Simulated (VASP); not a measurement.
Runs of VASP 6.6.1 on AlCl. The structure is that of space group Fm-3m (No. 225), or close to it. The cells are those of the table. 

```csv
level,cell,share of exact exchange,screening parameter,gap on the mesh (eV),pressure (GPa)
PBEsol-based global hybrid with 25 % exact exchange,"a = 4.267 Å, angles 60.0°, 2 atoms",0.25,-,(b),-0.2
PBE0,"a = 4.334 Å, angles 60.0°, 2 atoms",0.25,-,2.05,-0.1
B3LYP,"a = 4.463 Å, angles 60.0°, 2 atoms",0.2,-,2.46,-0.1
PBE-based screened hybrid with 25 % exact exchange,"a = 4.333 Å, angles 60.0°, 2 atoms",0.25,0.3 1/Å,(a),-0.1
HSE06,"a = 4.029 Å, angles 60.0°, 2 atoms",0.25,0.2079 1/Å,0.17,4.8
```

Alike in all rows: task single point; potentials or basis VASP PAW PBE potentials, release 64 (Al, Cl); no spin polarisation; k mesh 4 × 4 × 4; cutoff (eV) 400; smearing fermi-dirac 0.05 eV.

Task: Estimate the missing entries.

Result: (a) 1.18; (b) 1.66.

Caveats: all runs use coarse meshes; the PAW data sets were made with another functional, which shifts forces and pressure a little.

A k mesh can miss the band edges.

Cost: 5 timed runs behind this (inputs of 2 atoms) needed 74 s to 2.6 min of wall time each (median 1.9 min), on one MPI rank of Intel Xeon 8481C. Of these: PBE0 single point, 74 s; HSE06 single point, 1.9 min; B3LYP single point, 2.5 min. This isn't a like-for-like benchmark. The hosts were shared, so the times are rough.
